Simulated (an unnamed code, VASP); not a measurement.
One calculation of EuBe4, two programs

The input INCAR:

```
SYSTEM = EuBe4
PREC     = Accurate       ! precision mode
ENCUT    = 600            ! plane-wave cutoff, eV
EDIFF    = 1E-6           ! SCF threshold, eV
ISMEAR   = 0              ! smearing method
SIGMA    = 0.1            ! smearing width, eV
LREAL    = .FALSE.        ! projectors in reciprocal space
LASPH    = .TRUE.         ! aspherical terms in the spheres
NELM     = 150            ! most SCF steps
ALGO     = Fast           ! electronic algorithm
ISIF     = 3              ! what is computed and relaxed
LWAVE    = .FALSE.        ! write WAVECAR
LCHARG   = .FALSE.        ! write CHGCAR
ISPIN    = 2              ! spin polarisation
MAGMOM   = 7.31 0 0 0 0   ! initial moments
LORBIT   = 11             ! projections on sites
LMAXMIX  = 6              ! l up to which the mixer works
GGA      = PE             ! functional
IBRION   = 2              ! ionic algorithm
NSW      = 100            ! ionic steps
EDIFFG   = -0.01          ! ionic threshold
```

KPOINTS

```
Automatic mesh
0
G
  10 10 10
  0 0 0
```

Contents of POSCAR:

```
EuBe4
1.0
   -3.0433622619      3.0433622619      3.0433622619
    3.0433622619     -3.0433622619      3.0433622619
    3.0433622619      3.0433622619     -3.0433622619
Eu Be
1 4
Direct
    0.0000000000      0.0000000000      0.0000000000
    0.5000000000      0.5000000000      0.5000000000
    0.5000000000      0.0000000000      0.0000000000
    0.0000000000      0.0000000000      0.5000000000
    0.0000000000      0.5000000000      0.0000000000
```

Input for the unnamed code:

```yaml
crystal:
  lattice:
    - [-3.0433622619, 3.0433622619, 3.0433622619]
    - [3.0433622619, -3.0433622619, 3.0433622619]
    - [3.0433622619, 3.0433622619, -3.0433622619]
  atoms:
    - { symbol: Eu, position: [0.0, 0.0, 0.0], spin: 7.31 }
    - { symbol: Be, position: [0.5, 0.5, 0.5] }
    - { symbol: Be, position: [0.5, 0.0, 0.0] }
    - { symbol: Be, position: [0.0, 0.0, 0.5] }
    - { symbol: Be, position: [0.0, 0.5, 0.0] }
basis:
  ecutwfc: 420
kpoints:
  mp_grid: { grid: [10, 10, 10] }
hamiltonian:
  xc: pbe
scf:
  occupations: { method: gaussian, width: 0.1 }
output:
  forces: true
  stress: true
  eigenvalues: true
  populations: true
magnetization:
  spin_polarized: true
relax:
  adjacent_minimum: "off"
  f_tol: 0.01
  max_steps: 80
  cell: { stress_tol: 0.05 }
```

Change from the starting cell: species swapped into the Hg4Pt type (Im-3m, No. 229).

Alike in both runs: task relaxation of cell and atoms; functional PBE; k mesh 10 × 10 × 10; occupations gaussian, width 0.1 eV; collinear spin.

|  | VASP | unnamed code |
| --- | --- | --- |
| version | VASP 6.6.1 | unnamed code |
| potentials or method | VASP PAW PBE potentials, release 64 (Eu, Be) | scalar-relativistic, plane waves, PAW |
| plane-wave cutoff (eV) | 600 | 420 |
| valence electrons in the cell | 25 | 25 |

|  | VASP | unnamed code | unnamed code less VASP |
| --- | --- | --- | --- |
| gap on the k mesh at the Fermi level, each at its own relaxed structure (eV) | none | none | - |
| net moment per atom (μB) | 1.56 | 1.56 | -0.001 |
| size of the moment on the site where the two differ most (μB) | 6.69 | 6.65 | -0.040 |
| relaxed volume (Å³/atom) | 22.62 | 22.70 | +0.084 |
| relaxed length of the cell vector where the two differ most in proportion (Å) | 5.276 | 5.283 | +0.0065 |

Site moments also hang on the region over which each program counts them. A gap of «none» marks a metal or a gap that the smearing closes. The unnamed code's warnings: given moment on shells.

Neither program's run includes spin-orbit coupling. Noted on VASP's run: too few bands were computed for a metal, which touches its energy and stress.

Cost of the runs:

|  | unnamed code | VASP |
| --- | --- | --- |
| wall time | 37 s | not given |
| run on | 1 thread | 1 core |
| processor | Intel Xeon Platinum 8375C (Ice Lake) | AMD EPYC 9755 |
| launch command | `dft run input.yaml --threads 1 --pin off --max-ram 2048MiB --backend cpu --events-out ev --progress --plain --runs-dir out` | `mpirun -np 1 vasp_std > vasp.out` |

Each time is that of a single run on a shared host, so it is rough. The unnamed code's time covers its whole relaxation, of 3 steps. The unnamed code was a development build.
